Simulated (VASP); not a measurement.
# ZnSe in VASP: further runs

Runs on ZnSe. Level: PBE+D3(BJ). Tasks: single point.

Everything below comes from runs of VASP 6.6.1. Logs are shortened: lines on timing, memory, paths and dates and some standing lists are left out, and cuts for length are marked.

### 1 The cell of the first run

The cell holds a slab with vacuum, 2 atoms: a = 4.066 Å, b = 4.066 Å, c = 28.000 Å, α = 90.00°, β = 90.00°, γ = 120.00°.

### 2 Single point, PBE+D3(BJ)

Input file INCAR:

```
SYSTEM = ZnSe
PREC = Accurate
ENCUT = 400
EDIFF = 1E-6
ISMEAR = 0
SIGMA = 0.02
LREAL = .FALSE.
LASPH = .TRUE.
NELM = 120
ALGO = Normal
ISIF = 2
LWAVE = .FALSE.
LCHARG = .FALSE.
LDIPOL = .TRUE.
IDIPOL = 3
DIPOL = 0.5 0.5 0.500
GGA = PE
IVDW = 12
NBANDS = 16
GGA_COMPAT = .FALSE.
NELMDL = -8
```

Input file KPOINTS:

```
regular mesh
0
G
  9 9 1
  0 0 0
```

Input file POSCAR:

```
ZnSe
1.0
    4.0658396267      0.0000000000      0.0000000000
   -2.0329198134      3.5211204044      0.0000000000
    0.0000000000      0.0000000000     28.0000000000
Zn Se
1 1
Direct
    0.3333333333      0.6666666667      0.5045646647
    0.6666666667      0.3333333333      0.4954353353
```

Potentials or basis: VASP PAW PBE potentials, release 64 (Zn, Se).

Run with:

```bash
$ cat potpaw_PBE.64/Zn/POTCAR potpaw_PBE.64/Se/POTCAR > POTCAR
$ mpirun -np 1 vasp_std > vasp.out
```

OUTCAR:

```text
SYSTEM = ZnSe
   PREC = Accurate
   ENCUT = 400
   EDIFF = 1E-6
   ISMEAR = 0
   LREAL = .FALSE.
   LASPH = .TRUE.
   NELM = 120
   ISIF = 2
   GGA = PE
   IVDW = 12
   NELMDL = -8
 IVDW          = 12

 ion  position               nearest neighbor table
   1  0.333  0.667  0.505-   2 2.36   2 2.36   2 2.36
   2  0.667  0.333  0.495-   1 2.36   1 2.36   1 2.36

  LATTYP: Found a hexagonal cell.
 ALAT       =     4.0658396267
 C/A-ratio  =     6.8866464423

  Lattice vectors:

 A1 = (   4.0658396267,   0.0000000000,   0.0000000000)
 A2 = (  -2.0329198134,   3.5211204044,   0.0000000000)
 A3 = (   0.0000000000,   0.0000000000,  28.0000000000)

Analysis of symmetry for initial positions (statically):
=====================================================================
 Subroutine PRICEL returns:
 Original cell was already a primitive cell.

 Routine SETGRP: Setting up the symmetry group for a
 hexagonal supercell.

 Subroutine GETGRP returns: Found  6 space group operations
 (whereof  6 operations were pure point group operations)
 out of a pool of 24 trial point group operations.

The static configuration has the point symmetry C_3v.

Analysis of symmetry for dynamics (positions and initial velocities):
=====================================================================
 Subroutine PRICEL returns:
 Original cell was already a primitive cell.

 Routine SETGRP: Setting up the symmetry group for a
 hexagonal supercell.

 Subroutine GETGRP returns: Found  6 space group operations
 (whereof  6 operations were pure point group operations)
 out of a pool of 24 trial point group operations.

The dynamic configuration has the point symmetry C_3v.

 Subroutine INISYM returns: Found  6 space group operations
 (whereof  6 operations are pure point group operations),
 and found     1 'primitive' translations

----------------------------------------------------------------------------------------

                                     Primitive cell

  volume of cell :     400.8567

  direct lattice vectors                    reciprocal lattice vectors
     4.065839627  0.000000000  0.000000000     0.245951659  0.142000256  0.000000000
    -2.032919813  3.521120404  0.000000000     0.000000000  0.284000513  0.000000000
     0.000000000  0.000000000 28.000000000     0.000000000  0.000000000  0.035714286

  length of vectors
     4.065839627  4.065839627 28.000000000     0.284000513  0.284000513  0.035714286

  position of ions in fractional coordinates (direct lattice)
     0.333333333  0.666666667  0.504564665
     0.666666667  0.333333333  0.495435335

  ion indices of the primitive-cell ions
   primitive index   ion index
                 1           1
                 2           2

----------------------------------------------------------------------------------------

 KPOINTS: regular mesh

Automatic generation of k-mesh.
 Grid dimensions read from file:
 generate k-points for:    9    9    1

 Generating k-lattice:

  Cartesian coordinates                     Fractional coordinates (reciprocal lattice)
     0.027327962  0.015777806  0.000000000     0.111111111  0.000000000  0.000000000
     0.000000000  0.031555613  0.000000000     0.000000000  0.111111111  0.000000000
     0.000000000  0.000000000  0.035714286     0.000000000  0.000000000  1.000000000

  Length of vectors
     0.031555613  0.031555613  0.035714286

  Shift w.r.t. Gamma in fractional coordinates (k-lattice)
     0.000000000  0.000000000  0.000000000

 Subroutine IBZKPT returns following result:
 ===========================================

 Found     12 irreducible k-points:

 Following reciprocal coordinates:
            Coordinates               Weight
  0.000000  0.000000  0.000000      1.000000
  0.111111  0.000000  0.000000      6.000000
  0.222222  0.000000  0.000000      6.000000
  0.333333  0.000000  0.000000      6.000000
  0.444444  0.000000  0.000000      6.000000
  0.111111  0.111111  0.000000      6.000000
  0.222222  0.111111  0.000000     12.000000
  0.333333  0.111111  0.000000     12.000000
  0.444444  0.111111  0.000000      6.000000
  0.222222  0.222222  0.000000      6.000000
  0.333333  0.222222  0.000000     12.000000
  0.333333  0.333333  0.000000      2.000000
   k-points           NKPTS =     12   k-points in BZ     NKDIM =     12   number of bands    NBANDS=     16
   number of dos      NEDOS =    301   number of ions     NIONS =      2
   total plane-waves  NPLWV = 150528
   dimension x,y,z NGX =    28 NGY =   28 NGZ =  192
   dimension x,y,z NGXF=    56 NGYF=   56 NGZF=  384
   ions per type =               1   1
   NGX,Y,Z   is equivalent  to a cutoff of  11.45, 11.45, 11.40 a.u.
   NGXF,Y,Z  is equivalent  to a cutoff of  22.90, 22.90, 22.80 a.u.
 SYSTEM =  ZnSe
   PREC   = accura    normal or accurate (medium, high low for compatibility)
   ISTART =      0    job   : 0-new  1-cont  2-samecut
   ICHARG =      2    charge: 1-file 2-atom 10-const
   ISPIN  =      1    spin polarized calculation?
   LNONCOLLINEAR =      F non collinear calculations
   LSORBIT =      F    spin-orbit coupling
   LASPH  =      T    aspherical Exc in radial PAW
   ENCUT  =  400.0 eV  29.40 Ry    5.42 a.u.   6.63  6.63 45.66*2*pi/ulx,y,z
   NELM   =    120;   NELMIN=  2; NELMDL= -8     # of ELM steps
   EDIFF  = 0.1E-05   stopping-criterion for ELM
   LREAL  =      F    real-space projection
[... 7 lines left out ...]
   TEBEG  =    0.0;   TEEND  =   0.0 temperature during run
   PSTRESS=    0.0 pullay stress
   NELECT =      18.0000    total number of electrons
   NUPDOWN=      -1.0000    fix difference up-down
   EMIN   =  10.00;   EMAX   =-10.00  energy-range for DOS
   EFERMI =   0.00;   METHOD = LEGACY
   ISMEAR =     0;   SIGMA  =   0.02  broadening in eV -4-tet -1-fermi 0-gaus
   EFERMI_NEDOS =   21; number of points for ismear=-14 and -15
   IALGO  =     38    algorithm
   IMIX   =      4    mixing-type and parameters
     AMIX     =   0.40;   BMIX     =  1.00
     AMIX_MAG =   1.60;   BMIX_MAG =  1.00
  volume/ion in A,a.u.               =     200.43      1352.56
  Fermi-wavevector in a.u.,A,eV,Ry     =   0.581883  1.099600  4.606773  0.338588
  Thomas-Fermi vector in A             =   1.626567
   LORBIT       =      0    0 simple, 1 ext, 2 COOP (PROOUT), +10 PAW based schemes
   GGA     = PE    functional components
   LHFCALC =     F    Hartree Fock is set to
   AEXX    =    0.0000 exact exchange contribution
   IVDW    =    12    specifies the selected vdW correction
   LEPSILON=     F    determine dielectric tensor
   LRPA    =     F    only Hartree local field effects (RPA)
 non-spin polarized calculation
 Gauss-broadening in eV      SIGMA  =   0.02
  energy-cutoff  :      400.00
  volume of cell :      400.86
 maximum number of plane-waves:      7343
 NGX is ok and might be reduce to    28
   NGX = 13   NGY = 13   NGZ = 91

 dipolmoment           0.000000      0.000000      0.000002 electrons x Angstroem

 number of electron      17.9999993 magnetization

 dipolmoment           0.000000      0.000000     -0.042615 electrons x Angstroem

 Free energy of the ion-electron system (eV)
  ---------------------------------------------------
  ext. energy  EPLUGINS =         0.00000000
  ---------------------------------------------------
  free energy    TOTEN  =        -5.54314405 eV

  energy without entropy =       -5.54314405  energy(sigma->0) =       -5.54314405

 E-fermi :  -4.9641     XC(G=0):  -1.4980

 val. band max:       -5.1048004430   @ k =   0.0000   0.0000   0.0000
 cond. band min:      -3.2242200802   @ k =   0.0000   0.0000   0.0000
 fundamental gap:      1.8805803629
 Fermi energy:        -4.9641076630

 k-point     1 :       0.0000    0.0000    0.0000
  band No.  band energies     occupation
      1     -17.3297      2.00000
      2     -11.4333      2.00000
      3     -11.4333      2.00000
      4     -10.9950      2.00000
      5     -10.9950      2.00000
      6     -10.9264      2.00000
[... 8 lines left out ...]
     15       1.4778      0.00000
     16       1.5488      0.00000

 k-point     2 :       0.1111    0.0000    0.0000
  band No.  band energies     occupation
      1     -17.2681      2.00000
      2     -11.4313      2.00000
      3     -11.4070      2.00000
      4     -11.0093      2.00000
      5     -10.9961      2.00000
      6     -10.9180      2.00000
[... 8 lines left out ...]
     15       1.3818      0.00000
     16       1.6373      0.00000

 k-point     3 :       0.2222    0.0000    0.0000
  band No.  band energies     occupation
      1     -17.1043      2.00000
      2     -11.4114      2.00000
      3     -11.3375      2.00000
      4     -11.0405      2.00000
      5     -10.9984      2.00000
      6     -10.8994      2.00000
[... 8 lines left out ...]
     15       1.7713      0.00000
     16       2.0972      0.00000

 k-point     4 :       0.3333    0.0000    0.0000
  band No.  band energies     occupation
      1     -16.9022      2.00000
      2     -11.3480      2.00000
      3     -11.2533      2.00000
      4     -11.0699      2.00000
      5     -11.0000      2.00000
      6     -10.8746      2.00000
[... 8 lines left out ...]
     15       2.6698      0.00000
     16       2.7727      0.00000
[... 96 lines left out ...]
 k-point    10 :       0.2222    0.2222    0.0000
  band No.  band energies     occupation
      1     -16.8100      2.00000
      2     -11.3323      2.00000
      3     -11.1897      2.00000
      4     -11.0768      2.00000
      5     -11.0079      2.00000
      6     -10.8395      2.00000
[... 8 lines left out ...]
     15       2.5743      0.00000
     16       3.0064      0.00000

 k-point    11 :       0.3333    0.2222    0.0000
  band No.  band energies     occupation
      1     -16.6992      2.00000
      2     -11.2710      2.00000
      3     -11.1487      2.00000
      4     -11.0838      2.00000
      5     -11.0160      2.00000
      6     -10.7647      2.00000
[... 8 lines left out ...]
     15       3.5059      0.00000
     16       3.7364      0.00000

 k-point    12 :       0.3333    0.3333    0.0000
  band No.  band energies     occupation
      1     -16.6608      2.00000
      2     -11.2481      2.00000
      3     -11.1430      2.00000
      4     -11.0844      2.00000
      5     -11.0249      2.00000
      6     -10.7110      2.00000
[... 8 lines left out ...]
     15       4.1812      0.00000
     16       4.2210      0.00000

------------------------ aborting loop because EDIFF is reached ----------------------------------------

 vacuum level on the upper side and lower side of the slab       (xc-potential included)        -0.270         0.257

 Edisp (eV)   -0.27163

 E8    (eV) :    -0.1217

  FORCE on cell =-STRESS in cart. coord.  units (eV):
  Direction    XX          YY          ZZ          XY          YZ          ZX
  --------------------------------------------------------------------------------------
  -------------------------------------------------------------------------------------
  Total       0.02477     0.02477    -0.06359    -0.00000    -0.00000    -0.00000
  in kB       0.09899     0.09899    -0.25414    -0.00000    -0.00000    -0.00000
  external pressure =       -0.02 kB  Pullay stress =        0.00 kB

 VOLUME and BASIS-vectors are now :
 -----------------------------------------------------------------------------
  energy-cutoff  :      400.00
  volume of cell :      400.86
      direct lattice vectors                 reciprocal lattice vectors
     4.065839627  0.000000000  0.000000000     0.245951659  0.142000256  0.000000000
    -2.032919813  3.521120404  0.000000000     0.000000000  0.284000513  0.000000000
     0.000000000  0.000000000 28.000000000     0.000000000  0.000000000  0.035714286

 POSITION                                       TOTAL-FORCE (eV/Angst)
 -----------------------------------------------------------------------------------
     -0.00000      2.34741     14.12781        -0.000000      0.000000      0.008348
      2.03292      1.17371     13.87219         0.000000      0.000000     -0.008348
 -----------------------------------------------------------------------------------
    total drift:                               -0.000006      0.000004      0.000655

  FREE ENERGIE OF THE ION-ELECTRON SYSTEM (eV)
  ---------------------------------------------------
  free  energy   TOTEN  =        -5.8147722655 eV

  energy  without entropy=       -5.8147722655  energy(sigma->0) =       -5.81477227

 vacuum level on the upper side and lower side of the slab         0.518         1.057
```

Wall time 2 min (1 thread of Intel Xeon (Emerald Rapids), shared host); peak memory 0.4 GiB.

What came out:

```yaml
Free_energy: -5.8148 eV
Largest_force: 0.008 eV/Å
Band_gap_on_the_k_mesh: 1.88 eV
Dispersion_energy_per_atom: -0.136 eV
```

Forces on the atoms (eV/Å):
```
Zn   0.000  0.000  0.008
Se   0.000  0.000 -0.008
```

### 3 Single point, PBE+D3(BJ)

This run uses another cell than the first one.

Input file INCAR:

```
  ALGO = Normal
  DIPOL = 0.5 0.5 0.257
  EDIFF = 1E-6
  ENCUT = 400
  GGA = PE
  GGA_COMPAT = False
  IDIPOL = 3
  ISIF = 2
  ISMEAR = 0
  IVDW = 12
  LASPH = True
  LCHARG = True
  LDIPOL = True
  LELF = True
  LREAL = False
  LVACPOTAV = True
  LVHAR = True
  LWAVE = False
  NBANDS = 16
  NELM = 120
  NELMDL = -8
  PREC = Accurate
  SIGMA = 0.05
```

Input file KPOINTS:

```
k-points
0
Gamma
  9 9 1
```

Input file POSCAR:

```
ZnSe
1.0
    4.0653986878      0.0000000000      0.0000000000
   -2.0326993439      3.5207385402      0.0000000000
    0.0000000000      0.0000000000     18.0124955891
Zn Se
1 1
Direct
    0.3333333333      0.6666666667      0.2640526834
    0.6666666667      0.3333333333      0.2498265705
```

Potentials or basis: VASP PAW PBE potentials, release 64 (Zn, Se).

Run with:

```bash
$ cat potpaw_PBE.64/Zn/POTCAR potpaw_PBE.64/Se/POTCAR > POTCAR
$ mpirun -np 1 vasp_std > vasp.out
```

OUTCAR:

```text
EDIFF = 1E-6
   ENCUT = 400
   GGA = PE
   ISIF = 2
   ISMEAR = 0
   IVDW = 12
   LASPH = True
   LREAL = False
   NELM = 120
   NELMDL = -8
   PREC = Accurate
 IVDW          = 12

 ion  position               nearest neighbor table
   1  0.333  0.667  0.264-   2 2.36   2 2.36   2 2.36
   2  0.667  0.333  0.250-   1 2.36   1 2.36   1 2.36

  LATTYP: Found a hexagonal cell.
 ALAT       =     4.0653986878
 C/A-ratio  =     4.4306836727

  Lattice vectors:
[... 405 lines left out ...]

 Edisp (eV)   -0.27211

 E8    (eV) :    -0.1218

  FORCE on cell =-STRESS in cart. coord.  units (eV):
  Direction    XX          YY          ZZ          XY          YZ          ZX
  --------------------------------------------------------------------------------------
  -------------------------------------------------------------------------------------
  Total       0.03200     0.03200    -0.06639     0.00000     0.00000     0.00000
  in kB       0.19888     0.19888    -0.41259     0.00000     0.00000     0.00000
  external pressure =       -0.00 kB  Pullay stress =        0.00 kB

 VOLUME and BASIS-vectors are now :
 -----------------------------------------------------------------------------
  energy-cutoff  :      400.00
  volume of cell :      257.82
      direct lattice vectors                 reciprocal lattice vectors
     4.065398688  0.000000000  0.000000000     0.245978335  0.142015658  0.000000000
    -2.032699344  3.520738540  0.000000000     0.000000000  0.284031316  0.000000000
     0.000000000  0.000000000 18.012495589     0.000000000  0.000000000  0.055517016

 POSITION                                       TOTAL-FORCE (eV/Angst)
 -----------------------------------------------------------------------------------
     -0.00000      2.34716      4.75625         0.000000      0.000000      0.008657
      2.03270      1.17358      4.50000        -0.000000      0.000000     -0.008657
 -----------------------------------------------------------------------------------
    total drift:                               -0.000007      0.000004      0.001075

  FREE ENERGIE OF THE ION-ELECTRON SYSTEM (eV)
  ---------------------------------------------------
  free  energy   TOTEN  =        -5.8151594372 eV

  energy  without entropy=       -5.8151594372  energy(sigma->0) =       -5.81515944

 vacuum level on the upper side and lower side of the slab         0.962         1.503
```

stdout:

```text
POSCAR found type information on POSCAR ZnSe
 POSCAR found :  2 types and       2 ions
 scaLAPACK will be used
 LDA part: xc-table for (Slater+PW92), standard interpolation
 POSCAR, INCAR and KPOINTS ok, starting setup
 FFT: planning ... GRIDC
 FFT: planning ... GRID_SOFT
 FFT: planning ... GRID
 WAVECAR not read
 entering main loop
 -----------------------------------------------------------------------------
|                                                                             |
|           W    W    AA    RRRRR   N    N  II  N    N   GGGG   !!!           |
|           W    W   A  A   R    R  NN   N  II  NN   N  G    G  !!!           |
|           W    W  A    A  R    R  N N  N  II  N N  N  G       !!!           |
|           W WW W  AAAAAA  RRRRR   N  N N  II  N  N N  G  GGG   !            |
|           WW  WW  A    A  R   R   N   NN  II  N   NN  G    G                |
|           W    W  A    A  R    R  N    N  II  N    N   GGGG   !!!           |
|                                                                             |
|     Did not find any points to average over, which means that no vacuum     |
|     field-free region was found. Please increase the size of  your cell     |
|     in the dimension of the dipole correction to obtain accurate            |
|     workfunction values.                                                    |
|                                                                             |
 -----------------------------------------------------------------------------
```

Wall time 50 s (1 thread of Intel Xeon 8481C, shared host); peak memory 0.31 GiB.

What came out:

* Free energy: -5.8152 eV
* Largest force: 0.009 eV/Å
* Band gap on the k mesh: 1.88 eV
* Dispersion energy per atom: -0.136 eV

Forces in eV/Å, atoms in the order of the input:
```
Zn   0.000  0.000  0.009
Se   0.000  0.000 -0.009
```
